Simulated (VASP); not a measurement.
# SnO2 (I4_1/amd) in VASP: a series of runs

The runs below take SnO2 through single point, with LDA.

Everything below comes from runs of VASP 6.6.1. Logs are shortened: lines on timing, memory, paths and dates and some standing lists are left out, and cuts for length are marked.

## (1) The cell of the first run

The structure is tetragonal, space group I4_1/amd (No. 141). Conventional cell: a = 3.932 Å, b = 3.932 Å, c = 10.074 Å, α = 90.00°, β = 90.00°, γ = 90.00°. Within 2.7 Å of Sn (site symmetry -4m2) lie 6 O at 2.02 to 2.05 Å. O (site symmetry 2mm) has 3 Sn at 2.02 to 2.05 Å and 2 O at 2.52 Å within 2.7 Å.

## (2) Single point, LDA

Contents of INCAR:

```
ALGO = Normal
EDIFF = 1E-7
ENCUT = 520
GGA = CA
ISIF = 2
ISMEAR = 0
LASPH = True
LCHARG = False
LREAL = False
LWAVE = False
NBANDS = 35
NELM = 60
PREC = Accurate
SIGMA = 0.01
```

Contents of KPOINTS:

```
k-points
0
Gamma
  8 8 8
```

Contents of POSCAR:

```
SnO2
1.0
   -1.9661629753      1.9661629753      5.0368202032
    1.9661629753     -1.9661629753      5.0368202032
    1.9661629753      1.9661629753     -5.0368202032
Sn O
2 4
Direct
    0.7500000000      0.2500000000      0.5000000000
    0.0000000000      0.0000000000      0.0000000000
    0.7965230000      0.7965230000      0.0000000000
    0.9534770000      0.4534770000      0.5000000000
    0.2034770000      0.2034770000      0.0000000000
    0.5465230000      0.0465230000      0.5000000000
```

Potentials or basis: VASP PAW LDA potentials, release 64 (Sn_d, O).

Run with:

```bash
> cat potpaw_LDA.64/Sn_d/POTCAR potpaw_LDA.64/O/POTCAR > POTCAR
> mpirun -np 1 vasp_std > vasp.out
```

OUTCAR:

```text
EDIFF = 1E-7
   ENCUT = 520
   GGA = CA
   ISIF = 2
   ISMEAR = 0
   LASPH = True
   LREAL = False
   NELM = 60
   PREC = Accurate

 ion  position               nearest neighbor table
   1  0.750  0.250  0.500-   3 2.02   5 2.02   3 2.02   5 2.02   4 2.05   6 2.05   2 3.20   2 3.20
                             2 3.20   2 3.20
   2  0.000  0.000  0.000-   6 2.02   4 2.02   6 2.02   4 2.02   3 2.05   5 2.05   1 3.20   1 3.20
                             1 3.20   1 3.20
   3  0.797  0.797  0.000-   1 2.02   1 2.02   2 2.05
   4  0.953  0.453  0.500-   2 2.02   2 2.02   1 2.05
   5  0.203  0.203  0.000-   1 2.02   1 2.02   2 2.05
   6  0.547  0.047  0.500-   2 2.02   2 2.02   1 2.05

  LATTYP: Found a body centered tetragonal cell.
 ALAT       =     3.9323259506
 C/A-ratio  =     2.5617511196

  Lattice vectors:

 A1 = (  -1.9661629753,   1.9661629753,   5.0368202032)
 A2 = (   1.9661629753,  -1.9661629753,   5.0368202032)
 A3 = (   1.9661629753,   1.9661629753,  -5.0368202032)

Analysis of symmetry for initial positions (statically):
=====================================================================
 Subroutine PRICEL returns:
 Original cell was already a primitive cell.

 Routine SETGRP: Setting up the symmetry group for a
 body centered tetragonal supercell.

 Subroutine GETGRP returns: Found 16 space group operations
 (whereof  8 operations were pure point group operations)
 out of a pool of 16 trial point group operations.

The static configuration has the point symmetry D_2d.
 The point group associated with its full space group is D_4h.

Analysis of symmetry for dynamics (positions and initial velocities):
=====================================================================
 Subroutine PRICEL returns:
 Original cell was already a primitive cell.

 Routine SETGRP: Setting up the symmetry group for a
 body centered tetragonal supercell.

 Subroutine GETGRP returns: Found 16 space group operations
 (whereof  8 operations were pure point group operations)
 out of a pool of 16 trial point group operations.

The dynamic configuration has the point symmetry D_2d.
 The point group associated with its full space group is D_4h.

 Subroutine INISYM returns: Found 16 space group operations
 (whereof  8 operations are pure point group operations),
 and found     1 'primitive' translations

----------------------------------------------------------------------------------------

                                     Primitive cell

  volume of cell :      77.8853

  direct lattice vectors                    reciprocal lattice vectors
    -1.966162975  1.966162975  5.036820203     0.000000000  0.254302419  0.099268979
     1.966162975 -1.966162975  5.036820203     0.254302419  0.000000000  0.099268979
     1.966162975  1.966162975 -5.036820203     0.254302419  0.254302419  0.000000000

  length of vectors
     5.753360014  5.753360014  5.753360014     0.272990935  0.272990935  0.359637929

  position of ions in fractional coordinates (direct lattice)
     0.750000000  0.250000000  0.500000000
     0.000000000  0.000000000  0.000000000
     0.796523000  0.796523000  0.000000000
     0.953477000  0.453477000  0.500000000
     0.203477000  0.203477000  0.000000000
     0.546523000  0.046523000  0.500000000

  ion indices of the primitive-cell ions
   primitive index   ion index
                 1           1
                 2           2
                 3           3
                 4           4
                 5           5
                 6           6

----------------------------------------------------------------------------------------

 KPOINTS: k-points

Automatic generation of k-mesh.
 Grid dimensions read from file:
 generate k-points for:    8    8    8

 Generating k-lattice:

  Cartesian coordinates                     Fractional coordinates (reciprocal lattice)
     0.000000000  0.031787802  0.012408622     0.125000000  0.000000000  0.000000000
     0.031787802  0.000000000  0.012408622     0.000000000  0.125000000  0.000000000
     0.031787802  0.031787802  0.000000000     0.000000000  0.000000000  0.125000000

  Length of vectors
     0.034123867  0.034123867  0.044954741

  Shift w.r.t. Gamma in fractional coordinates (k-lattice)
     0.000000000  0.000000000  0.000000000

 Subroutine IBZKPT returns following result:
 ===========================================

 Found     59 irreducible k-points:

 Following reciprocal coordinates:
            Coordinates               Weight
  0.000000  0.000000  0.000000      1.000000
  0.125000 -0.000000  0.000000      8.000000
  0.250000 -0.000000  0.000000      8.000000
  0.375000 -0.000000  0.000000      8.000000
  0.500000 -0.000000  0.000000      4.000000
  0.125000  0.125000  0.000000      8.000000
[... 16 lines left out ...]
  0.250000  0.125000  0.125000     16.000000
  0.375000  0.125000  0.125000      8.000000
 [... further k-points ...]
   k-points           NKPTS =     59   k-points in BZ     NKDIM =     59   number of bands    NBANDS=     35
   number of dos      NEDOS =    301   number of ions     NIONS =      6
   total plane-waves  NPLWV = 110592
   dimension x,y,z NGX =    48 NGY =   48 NGZ =   48
   dimension x,y,z NGXF=    96 NGYF=   96 NGZF=   96
   ions per type =               2   4
   NGX,Y,Z   is equivalent  to a cutoff of  13.87, 13.87, 13.87 a.u.
   NGXF,Y,Z  is equivalent  to a cutoff of  27.74, 27.74, 27.74 a.u.
 SYSTEM =  unknown system
   PREC   = accura    normal or accurate (medium, high low for compatibility)
   ISTART =      0    job   : 0-new  1-cont  2-samecut
   ICHARG =      2    charge: 1-file 2-atom 10-const
   ISPIN  =      1    spin polarized calculation?
   LNONCOLLINEAR =      F non collinear calculations
   LSORBIT =      F    spin-orbit coupling
   LASPH  =      T    aspherical Exc in radial PAW
   ENCUT  =  520.0 eV  38.22 Ry    6.18 a.u.  10.70 10.70 10.70*2*pi/ulx,y,z
   NELM   =     60;   NELMIN=  2; NELMDL= -5     # of ELM steps
   EDIFF  = 0.1E-06   stopping-criterion for ELM
   LREAL  =      F    real-space projection
   EDIFFG = 0.1E-05   stopping-criterion for IOM
   NSW    =      0    number of steps for IOM
   IBRION =     -1    ionic relax: 0-MD 1-quasi-New 2-CG
   NFREE  =      0    steps in history (QN), initial steepest desc. (CG)
   ISIF   =      2    stress and relaxation
   ISYM   =      2    0-nonsym 1-usesym 2-fastsym
   POTIM  = 0.5000    time-step for ionic-motion
   TEBEG  =    0.0;   TEEND  =   0.0 temperature during run
   PSTRESS=    0.0 pullay stress
   NELECT =      52.0000    total number of electrons
   NUPDOWN=      -1.0000    fix difference up-down
   EMIN   =  10.00;   EMAX   =-10.00  energy-range for DOS
   EFERMI =   0.00;   METHOD = LEGACY
   ISMEAR =     0;   SIGMA  =   0.01  broadening in eV -4-tet -1-fermi 0-gaus
   EFERMI_NEDOS =   21; number of points for ismear=-14 and -15
   IALGO  =     38    algorithm
   IMIX   =      4    mixing-type and parameters
     AMIX     =   0.40;   BMIX     =  1.00
     AMIX_MAG =   1.60;   BMIX_MAG =  1.00
  volume/ion in A,a.u.               =      12.98        87.60
  Fermi-wavevector in a.u.,A,eV,Ry     =   1.430839  2.703894 27.855214  2.047300
  Thomas-Fermi vector in A             =   2.550641
   LORBIT       =      0    0 simple, 1 ext, 2 COOP (PROOUT), +10 PAW based schemes
   GGA     = CA    functional components
   LHFCALC =     F    Hartree Fock is set to
   AEXX    =    0.0000 exact exchange contribution
   IVDW    =     0    specifies the selected vdW correction
   LEPSILON=     F    determine dielectric tensor
   LRPA    =     F    only Hartree local field effects (RPA)
 non-spin polarized calculation
 Gauss-broadening in eV      SIGMA  =   0.01
  energy-cutoff  :      520.00
  volume of cell :       77.89
 maximum number of plane-waves:      2126
 NGX is ok and might be reduce to    48

 number of electron      51.9999995 magnetization

 Free energy of the ion-electron system (eV)
  ---------------------------------------------------
  ext. energy  EPLUGINS =         0.00000000
  ---------------------------------------------------
  free energy    TOTEN  =       -41.67509394 eV

  energy without entropy =      -41.67509394  energy(sigma->0) =      -41.67509394

 E-fermi :   4.3854     XC(G=0): -11.1249

 val. band max:        4.2800265076   @ k =   0.2500   0.2500   0.2500
 cond. band min:       6.3558792626   @ k =   0.0000   0.0000   0.0000
 fundamental gap:      2.0758527550
 Fermi energy:         4.3854093505

 k-point     1 :       0.0000    0.0000    0.0000
  band No.  band energies     occupation
      1     -16.0589      2.00000
      2     -16.0410      2.00000
      3     -15.8722      2.00000
      4     -15.2414      2.00000
      5     -15.0874      2.00000
      6     -15.0874      2.00000
[... 27 lines left out ...]
     34      16.5945      0.00000
     35      16.9093      0.00000

 k-point     2 :       0.1250   -0.0000    0.0000
  band No.  band energies     occupation
      1     -16.0884      2.00000
      2     -15.9533      2.00000
      3     -15.8481      2.00000
      4     -15.2486      2.00000
      5     -15.0919      2.00000
      6     -15.0839      2.00000
[... 27 lines left out ...]
     34      16.1606      0.00000
     35      16.6308      0.00000

 k-point     3 :       0.2500   -0.0000    0.0000
  band No.  band energies     occupation
      1     -16.0886      2.00000
      2     -15.8770      2.00000
      3     -15.7219      2.00000
      4     -15.2647      2.00000
      5     -15.1019      2.00000
      6     -15.0759      2.00000
[... 27 lines left out ...]
     34      15.9286      0.00000
     35      16.1135      0.00000

 k-point     4 :       0.3750   -0.0000    0.0000
  band No.  band energies     occupation
      1     -16.0840      2.00000
      2     -15.8384      2.00000
      3     -15.5593      2.00000
      4     -15.2773      2.00000
      5     -15.1110      2.00000
      6     -15.0641      2.00000
[... 27 lines left out ...]
     34      16.1278      0.00000
     35      16.5438      0.00000

 k-point     5 :       0.5000   -0.0000    0.0000
  band No.  band energies     occupation
      1     -16.0827      2.00000
      2     -15.8235      2.00000
      3     -15.4919      2.00000
      4     -15.2808      2.00000
      5     -15.1146      2.00000
      6     -15.0538      2.00000
[... 638 lines left out ...]
 k-point    22 :       0.1250    0.1250    0.1250
  band No.  band energies     occupation
      1     -15.9706      2.00000
      2     -15.6953      2.00000
      3     -15.6835      2.00000
      4     -15.3105      2.00000
      5     -15.1227      2.00000
      6     -15.0421      2.00000
[... 27 lines left out ...]
     34      15.7233      0.00000
     35      16.2350      0.00000

 k-point    23 :       0.2500    0.1250    0.1250
  band No.  band energies     occupation
      1     -15.9310      2.00000
      2     -15.6909      2.00000
      3     -15.5167      2.00000
      4     -15.2671      2.00000
      5     -15.1479      2.00000
      6     -15.0171      2.00000
[... 27 lines left out ...]
     34      15.6365      0.00000
     35      16.4976      0.00000

 k-point    24 :       0.3750    0.1250    0.1250
  band No.  band energies     occupation
      1     -15.9178      2.00000
      2     -15.6884      2.00000
      3     -15.4453      2.00000
      4     -15.2416      2.00000
      5     -15.1612      2.00000
      6     -15.0004      2.00000
[... 27 lines left out ...]
     34      15.6583      0.00000
     35      17.3473      0.00000

 [... further k-points ...]
[... 5 lines left out ...]
  --------------------------------------------------------------------------------------
  -------------------------------------------------------------------------------------
  Total        3.2502374      3.2502374      3.6733609      0.0000000      0.0000000      0.0000000
  in kB       66.8605883     66.8605883     75.5646562      0.0000000      0.0000000      0.0000000
  external PRESSURE =      69.7619442 kB  Pullay stress =       0.0000000 kB

 VOLUME and BASIS-vectors are now :
 -----------------------------------------------------------------------------
  energy-cutoff  :      520.00
  volume of cell :       77.89
      direct lattice vectors                 reciprocal lattice vectors
    -1.966162975  1.966162975  5.036820203     0.000000000  0.254302419  0.099268979
     1.966162975 -1.966162975  5.036820203     0.254302419  0.000000000  0.099268979
     1.966162975  1.966162975 -5.036820203     0.254302419  0.254302419  0.000000000

 POSITION                                       TOTAL-FORCE (eV/Angst)
 -----------------------------------------------------------------------------------
     -0.00000      1.96616      2.51841         0.000000      0.000000     -0.000000
      0.00000      0.00000      0.00000         0.000000      0.000000     -0.000000
      0.00000      0.00000      8.02389        -0.000000      0.000000     -0.172759
     -0.00000      1.96616      4.56816         0.000000     -0.000000      0.172759
      0.00000      0.00000      2.04975        -0.000000      0.000000      0.172759
      0.00000      1.96616      0.46866         0.000000     -0.000000     -0.172759
 -----------------------------------------------------------------------------------
    total drift:                                0.000000     -0.000000      0.000000

  FREE ENERGIE OF THE ION-ELECTRON SYSTEM (eV)
  ---------------------------------------------------
  free  energy   TOTEN  =       -41.6750939418 eV

  energy  without entropy=      -41.6750939418  energy(sigma->0) =      -41.67509394
```

It took 4.7 min on 1 thread of Intel Xeon Platinum 8488C (Sapphire Rapids), shared host; peak memory 0.32 GiB.

Results:

```yaml
Free_energy: -41.6751 eV
Pressure: 7.0 GPa
Largest_force: 0.173 eV/Å
Band_gap_on_the_k_mesh: 2.08 eV (least direct gap 2.52 eV)
```

Forces in eV/Å, atoms in the order of the input:
```
Sn   0.000  0.000  0.000
Sn   0.000  0.000  0.000
O    0.000  0.000 -0.173
O    0.000  0.000  0.173
O    0.000  0.000  0.173
O    0.000  0.000 -0.173
```

Stress tensor (GPa, compression positive):
```
6.69 0.00 0.00
0.00 6.69 0.00
0.00 0.00 7.56
```

Levels at points of the mesh, in eV from the valence-band top:
```
           k point  band 24  band 25  band 26  band 27  band 28  band 29
(0.00, 0.00, 0.00)    -0.71    -0.44    -0.44     2.08     6.00     9.24
(0.50, 0.00, 0.00)    -0.81    -0.62    -0.36     5.41     6.60     8.05
(0.50, 0.50, 0.00)    -0.81    -0.05    -0.05     7.78     7.78     7.83
(0.50, 0.50, 0.50)    -1.09    -0.32    -0.32     4.72     4.72     7.53
```

Caveat: the cell stands under pressure; spin-orbit coupling is left out, which moves the levels of the heavy elements.

[end of part 1 of 2]
